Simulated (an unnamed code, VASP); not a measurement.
# Na2Y in VASP and in the unnamed code

```
Na Y
1.0
     5.91483    0.00000    0.00000
     0.00000    6.09492    0.00000
     0.00000    0.00000    3.98113
Na Y
4 2
Cartesian
  1.3308 5.0283 1.9906
  4.2882 4.1141 0.0000
  4.5840 1.0666 1.9906
  1.6266 1.9809 0.0000
  2.9574 3.0475 1.9906
  0.0000 0.0000 0.0000
```

Alike in both runs: task single point; functional PBE; k mesh 4 × 4 × 4; occupations gaussian, width 0.1 eV; no spin polarisation.

|  | VASP | unnamed code |
| --- | --- | --- |
| version | VASP 6.6.1 | unnamed code |
| potentials or method | VASP PAW PBE potentials, release 64 (Na_pv, Y_sv) | scalar-relativistic, plane waves, PAW |
| plane-wave cutoff (eV) | 520 | 420 |
| valence electrons in the cell | 50 | 58 |

The unnamed code gave:

| Quantity | Value |
| --- | --- |
| gap on the k mesh at the Fermi level (eV) | none |
| pressure (GPa) | 16.9 |
| traceless stress, the component that is largest in VASP (GPa) | 2.02 |
| rms of the force components (eV/Å) | 0.355 |

**Question.** Which values does VASP return?

**Answer.** gap on the k mesh at the Fermi level (eV): none; pressure (GPa): 17.0; traceless stress, the component that is largest in VASP (GPa): 2.00; rms of the force components (eV/Å): 0.356.

Atom by atom the forces differ by 0.001 eV/Å (rms over components). A gap of «none» marks a metal or a gap that the smearing closes. VASP's potentials hold 50 valence electrons a cell and the unnamed code's 58, so a difference there can come from the potentials and not from the codes.

The k mesh is coarse, so the values compare programs but aren't converged.

How long it took:

|  | VASP | unnamed code |
| --- | --- | --- |
| wall time | not given | 2 s |
| run on | 1 core | 1 thread |
| processor | Intel Xeon 6975P-C (Granite Rapids) | AMD EPYC 9B45 (Zen 5) |
| launch command | `mpirun -np 1 vasp_std > vasp.out` | `dft run input.yaml --threads 1 --pin off --max-ram 2560MiB --backend cpu --events-out ev --progress --plain --runs-dir out` |

Each time is that of a single run on a host shared with other jobs, which can slow it. A run may also have computed things that aren't shown. The unnamed code was a development build. These times show the scale of the cost.
